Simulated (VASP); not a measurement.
# TiO2 (Pnnm) in VASP: relaxation of cell and atoms with LDA

Aim: the relaxation of cell and atoms of TiO2 with LDA.

Everything below comes from runs of VASP 6.6.1. Logs are shortened: lines on timing, memory, paths and dates and some standing lists are left out, and cuts for length are marked.

## Step 1: The cell of the first run

The typed cell holds 6 atoms: a = 4.548 Å, b = 4.549 Å, c = 2.918 Å, α = 90.00°, β = 90.00°, γ = 90.00°.

## Step 2: Relaxation of cell and atoms, LDA

INCAR reads:

```
SYSTEM = TiO2
ALGO = Normal ; EDIFF = 1E-7
EDIFFG = -0.01 ; ENCUT = 600
GGA = CA ; IBRION = 2
ISIF = 3 ; ISMEAR = 0
LASPH = .True. ; LCHARG = .False.
LREAL = .False. ; LUSENCCL = .False.
LWAVE = .False. ; NELM = 60
NSW = 80 ; PREC = Accurate
SIGMA = 0.02
```

KPOINTS reads:

```
k-points
0
Gamma
  6 6 10
  0 0 0
```

POSCAR reads:

```
TiO2
1.0
    4.5481786148      0.0000000000      0.0000000000
    0.0000000000      4.5494127439      0.0000000000
    0.0000000000      0.0000000000      2.9177057346
Ti O
2 4
Direct
    0.5000000000      0.5000000000      0.5000000000
    0.0000000000      0.0000000000      0.0000000000
    0.3039412301      0.3042076617      0.0000000000
    0.8039412301      0.1957923383      0.5000000000
    0.1960587699      0.8042076617      0.5000000000
    0.6960587699      0.6957923383      0.0000000000
```

Potentials or basis: VASP PAW LDA potentials, release 64 (Ti_sv, O).

Run with:

```console
> cat potpaw_LDA.64/Ti_sv/POTCAR potpaw_LDA.64/O/POTCAR > POTCAR
> mpirun -np 1 vasp_std > vasp.out
```

OUTCAR:

```text
SYSTEM = TiO2
   EDIFF = 1E-7
   EDIFFG = -0.01
   ENCUT = 600
   GGA = CA
   IBRION = 2
   ISIF = 3
   ISMEAR = 0
   LASPH = .True.
   LREAL = .False.
   NELM = 60
   NSW = 80
   PREC = Accurate

 ion  position               nearest neighbor table
   1  0.500  0.500  0.500-   3 1.93   6 1.93   3 1.93   6 1.93   5 1.96   4 1.96
   2  0.000  0.000  0.000-   4 1.93   5 1.93   4 1.93   5 1.93   3 1.96   6 1.96
   3  0.304  0.304  0.000-   1 1.93   1 1.93   2 1.96
   4  0.804  0.196  0.500-   2 1.93   2 1.93   1 1.96
   5  0.196  0.804  0.500-   2 1.93   2 1.93   1 1.96
   6  0.696  0.696  0.000-   1 1.93   1 1.93   2 1.96

  LATTYP: Found a simple orthorhombic cell.
 ALAT       =     2.9177057346
 B/A-ratio  =     1.5588201925
 C/A-ratio  =     1.5592431718

  Lattice vectors:

 A1 = (   0.0000000000,   0.0000000000,   2.9177057346)
 A2 = (   4.5481786148,   0.0000000000,   0.0000000000)
 A3 = (   0.0000000000,   4.5494127439,   0.0000000000)

Analysis of symmetry for initial positions (statically):
=====================================================================
 Subroutine PRICEL returns:
 Original cell was already a primitive cell.

 Routine SETGRP: Setting up the symmetry group for a
 simple orthorhombic supercell.

 Subroutine GETGRP returns: Found  8 space group operations
 (whereof  4 operations were pure point group operations)
 out of a pool of  8 trial point group operations.

The static configuration has the point symmetry C_2h.
 The point group associated with its full space group is D_2h.

Analysis of symmetry for dynamics (positions and initial velocities):
=====================================================================
 Subroutine PRICEL returns:
 Original cell was already a primitive cell.

 Routine SETGRP: Setting up the symmetry group for a
 simple orthorhombic supercell.

 Subroutine GETGRP returns: Found  8 space group operations
 (whereof  4 operations were pure point group operations)
 out of a pool of  8 trial point group operations.

The dynamic configuration has the point symmetry C_2h.
 The point group associated with its full space group is D_2h.

 Subroutine INISYM returns: Found  8 space group operations
 (whereof  4 operations are pure point group operations),
 and found     1 'primitive' translations

----------------------------------------------------------------------------------------

                                     Primitive cell

  volume of cell :      60.3718

  direct lattice vectors                    reciprocal lattice vectors
     4.548178615  0.000000000  0.000000000     0.219868234  0.000000000  0.000000000
     0.000000000  4.549412744  0.000000000     0.000000000  0.219808590  0.000000000
     0.000000000  0.000000000  2.917705735     0.000000000  0.000000000  0.342735043

  length of vectors
     4.548178615  4.549412744  2.917705735     0.219868234  0.219808590  0.342735043

  position of ions in fractional coordinates (direct lattice)
     0.500000000  0.500000000  0.500000000
     0.000000000  0.000000000  0.000000000
     0.303941230  0.304207662  0.000000000
     0.803941230  0.195792338  0.500000000
     0.196058770  0.804207662  0.500000000
     0.696058770  0.695792338  0.000000000

  ion indices of the primitive-cell ions
   primitive index   ion index
                 1           1
                 2           2
                 3           3
                 4           4
                 5           5
                 6           6

----------------------------------------------------------------------------------------

 KPOINTS: k-points

Automatic generation of k-mesh.
 Grid dimensions read from file:
 generate k-points for:    6    6   10

 Generating k-lattice:

  Cartesian coordinates                     Fractional coordinates (reciprocal lattice)
     0.036644706  0.000000000  0.000000000     0.166666667  0.000000000  0.000000000
     0.000000000  0.036634765  0.000000000     0.000000000  0.166666667  0.000000000
     0.000000000  0.000000000  0.034273504     0.000000000  0.000000000  0.100000000

  Length of vectors
     0.036644706  0.036634765  0.034273504

  Shift w.r.t. Gamma in fractional coordinates (k-lattice)
     0.000000000  0.000000000  0.000000000

 Subroutine IBZKPT returns following result:
 ===========================================

 Found     96 irreducible k-points:

 Following reciprocal coordinates:
            Coordinates               Weight
  0.000000  0.000000  0.000000      1.000000
  0.166667  0.000000  0.000000      2.000000
  0.333333  0.000000  0.000000      2.000000
  0.500000  0.000000  0.000000      1.000000
  0.000000  0.166667  0.000000      2.000000
  0.166667  0.166667  0.000000      4.000000
[... 16 lines left out ...]
  0.333333  0.166667  0.100000      8.000000
  0.500000  0.166667  0.100000      4.000000
 [... further k-points ...]
   k-points           NKPTS =     96   k-points in BZ     NKDIM =     96   number of bands    NBANDS=     28
   number of dos      NEDOS =    301   number of ions     NIONS =      6
   total plane-waves  NPLWV =  31104
   dimension x,y,z NGX =    36 NGY =   36 NGZ =   24
   dimension x,y,z NGXF=    72 NGYF=   72 NGZF=   48
   ions per type =               2   4
   NGX,Y,Z   is equivalent  to a cutoff of  13.16, 13.16, 13.67 a.u.
   NGXF,Y,Z  is equivalent  to a cutoff of  26.32, 26.31, 27.35 a.u.
 SYSTEM =  TiO2
   PREC   = accura    normal or accurate (medium, high low for compatibility)
   ISTART =      0    job   : 0-new  1-cont  2-samecut
   ICHARG =      2    charge: 1-file 2-atom 10-const
   ISPIN  =      1    spin polarized calculation?
   LNONCOLLINEAR =      F non collinear calculations
   LSORBIT =      F    spin-orbit coupling
   LASPH  =      T    aspherical Exc in radial PAW
   ENCUT  =  600.0 eV  44.10 Ry    6.64 a.u.   9.08  9.09  5.83*2*pi/ulx,y,z
   NELM   =     60;   NELMIN=  2; NELMDL= -5     # of ELM steps
   EDIFF  = 0.1E-06   stopping-criterion for ELM
   LREAL  =      F    real-space projection
   EDIFFG = -.1E-01   stopping-criterion for IOM
   NSW    =     80    number of steps for IOM
   IBRION =      2    ionic relax: 0-MD 1-quasi-New 2-CG
   NFREE  =      1    steps in history (QN), initial steepest desc. (CG)
   ISIF   =      3    stress and relaxation
   ISYM   =      2    0-nonsym 1-usesym 2-fastsym
   POTIM  = 0.5000    time-step for ionic-motion
   TEBEG  =    0.0;   TEEND  =   0.0 temperature during run
   PSTRESS=    0.0 pullay stress
   NELECT =      48.0000    total number of electrons
   NUPDOWN=      -1.0000    fix difference up-down
   EMIN   =  10.00;   EMAX   =-10.00  energy-range for DOS
   EFERMI =   0.00;   METHOD = LEGACY
   ISMEAR =     0;   SIGMA  =   0.02  broadening in eV -4-tet -1-fermi 0-gaus
   EFERMI_NEDOS =   21; number of points for ismear=-14 and -15
   IALGO  =     38    algorithm
   IMIX   =      4    mixing-type and parameters
     AMIX     =   0.40;   BMIX     =  1.00
     AMIX_MAG =   1.60;   BMIX_MAG =  1.00
  volume/ion in A,a.u.               =      10.06        67.90
  Fermi-wavevector in a.u.,A,eV,Ry     =   1.516621  2.865999 31.295304  2.300140
  Thomas-Fermi vector in A             =   2.625986
   LORBIT       =      0    0 simple, 1 ext, 2 COOP (PROOUT), +10 PAW based schemes
   GGA     = CA    functional components
   LHFCALC =     F    Hartree Fock is set to
   AEXX    =    0.0000 exact exchange contribution
   IVDW    =     0    specifies the selected vdW correction
   LEPSILON=     F    determine dielectric tensor
   LRPA    =     F    only Hartree local field effects (RPA)
 conjugate gradient relaxation of ions
 non-spin polarized calculation
 Gauss-broadening in eV      SIGMA  =   0.02
  energy-cutoff  :      600.00
  volume of cell :       60.37
 maximum number of plane-waves:      2040
   NGX = 19   NGY = 19   NGZ = 11

--------------------------------------- Ionic step        1  -------------------------------------------

 number of electron      48.0000007 magnetization

 Free energy of the ion-electron system (eV)
  ---------------------------------------------------
  ext. energy  EPLUGINS =         0.00000000
  ---------------------------------------------------
  free energy    TOTEN  =       -58.78713792 eV

  energy without entropy =      -58.78713792  energy(sigma->0) =      -58.78713792

------------------------ aborting loop because EDIFF is reached ----------------------------------------

  FORCE on cell =-STRESS in cart. coord.  units (eV):
  Direction    XX          YY          ZZ          XY          YZ          ZX
  --------------------------------------------------------------------------------------
  -------------------------------------------------------------------------------------
  Total        0.2904021      0.2884840      0.4505192      0.0000000      0.0000000      0.0000000
  in kB        7.7068345      7.6559304     11.9560991      0.0000000      0.0000000      0.0000000
  external PRESSURE =       9.1062880 kB  Pullay stress =       0.0000000 kB
[... 145 lines left out ...]
  energy  without entropy=      -58.7878187299  energy(sigma->0) =      -58.78781873

--------------------------------------- Ionic step        5  -------------------------------------------

 number of electron      48.0000007 magnetization

 Free energy of the ion-electron system (eV)
  ---------------------------------------------------
  ext. energy  EPLUGINS =         0.00000000
  ---------------------------------------------------
  free energy    TOTEN  =       -58.78783092 eV

  energy without entropy =      -58.78783092  energy(sigma->0) =      -58.78783092

 E-fermi :   5.0937     XC(G=0): -12.1541

 val. band max:        4.8844732656   @ k =   0.0000   0.0000   0.0000
 cond. band min:       6.7006463442   @ k =   0.0000   0.0000   0.0000
 fundamental gap:      1.8161730786
 Fermi energy:         5.0937480904

 k-point     1 :       0.0000    0.0000    0.0000
  band No.  band energies     occupation
      1     -51.2104      2.00000
      2     -51.1886      2.00000
      3     -27.9531      2.00000
      4     -27.9530      2.00000
      5     -27.7600      2.00000
      6     -27.7600      2.00000
[... 733 lines left out ...]
     27       7.8593      0.00000
     28       7.8593      0.00000

 [... further k-points ...]

------------------------ aborting loop because EDIFF is reached ----------------------------------------

  FORCE on cell =-STRESS in cart. coord.  units (eV):
  Direction    XX          YY          ZZ          XY          YZ          ZX
  --------------------------------------------------------------------------------------
  -------------------------------------------------------------------------------------
  Total       -0.0084787     -0.0100500      0.0028884      0.0000000      0.0000000      0.0000000
  in kB       -0.2243335     -0.2659062      0.0764218      0.0000000      0.0000000      0.0000000
  external PRESSURE =      -0.1379393 kB  Pullay stress =       0.0000000 kB
[... 21 lines left out ...]
  FREE ENERGIE OF THE ION-ELECTRON SYSTEM (eV)
  ---------------------------------------------------
  free  energy   TOTEN  =       -58.7878309178 eV

  energy  without entropy=      -58.7878309178  energy(sigma->0) =      -58.78783092

 reached required accuracy - stopping structural energy minimisation
```

Wall time 17 min (1 × NVIDIA H100 80GB with 1 thread of AMD EPYC 7R13 (Zen 3), shared host); peak memory 1.4 GiB.

What came out:

```
Free energy                           : -58.7878 eV
Relaxed volume                        : 10.09 Å³/atom
Relaxed cell                          : a = 4.552 Å, b = 4.553 Å, c = 2.922 Å, α = 90.00°, β = 90.00°, γ = 90.00°
Space group after relaxing (to 0.1 Å) : P4_2/mnm (No. 136)
Energy gained by relaxing             : 0.1 meV/atom
Ionic steps                           : 5
Pressure after relaxing               : 0.0 GPa
Band gap on the k mesh                : 1.82 eV
```

Forces on the atoms (eV/Å):
```
Ti   0.000  0.000  0.000
Ti   0.000  0.000  0.000
O   -0.001 -0.002  0.000
O   -0.001  0.002  0.000
O    0.001 -0.002  0.000
O    0.001  0.002  0.000
```

The path:
```tsv
step	energy change (eV)	largest force (eV/Å)	pressure (GPa)	volume (Å³)
1	0.0000	0.0488	0.91	60.37
2	0.0008	0.0459	-1.42	60.87
3	-0.0007	0.0102	-0.04	60.57
4	-0.0007	0.0109	-0.02	60.57
5	-0.0007	0.0023	-0.01	60.55
```

Final structure:
```
Ti O
1.0
     4.55191    0.00000    0.00000
     0.00000    4.55307    0.00000
     0.00000    0.00000    2.92179
Ti O
2 4
Cartesian
  2.2760 2.2765 1.4609
  0.0000 0.0000 0.0000
  1.3826 1.3841 0.0000
  3.6585 0.8925 1.4609
  0.8934 3.6606 1.4609
  3.1694 3.1690 0.0000
```

Levels at points of the mesh, in eV from the valence-band top:
| k point | band 21 | band 22 | band 23 | band 24 | band 25 | band 26 | band 27 | band 28 |
| --- | --- | --- | --- | --- | --- | --- | --- | --- |
| (0.00, 0.00, 0.00) | -0.70 | -0.48 | -0.48 | 0.00 | 1.82 | 2.10 | 2.40 | 2.52 |
| (0.50, 0.00, 0.00) | -1.69 | -1.69 | -0.78 | -0.78 | 2.53 | 2.53 | 3.09 | 3.09 |
| (0.00, 0.50, 0.00) | -1.69 | -1.69 | -0.79 | -0.79 | 2.53 | 2.53 | 3.09 | 3.09 |
| (0.50, 0.50, 0.00) | -1.32 | -1.32 | -1.11 | -1.11 | 1.86 | 1.86 | 2.54 | 2.54 |
| (0.00, 0.00, 0.50) | -2.57 | -2.57 | -1.47 | -1.47 | 3.04 | 3.04 | 3.27 | 3.27 |
| (0.50, 0.00, 0.50) | -2.15 | -2.15 | -1.10 | -1.10 | 1.86 | 1.86 | 3.29 | 3.29 |
| (0.00, 0.50, 0.50) | -2.15 | -2.15 | -1.11 | -1.11 | 1.86 | 1.86 | 3.29 | 3.29 |
| (0.50, 0.50, 0.50) | -1.38 | -1.38 | -0.68 | -0.68 | 2.61 | 2.61 | 3.23 | 3.23 |

A k mesh can miss the band edges.
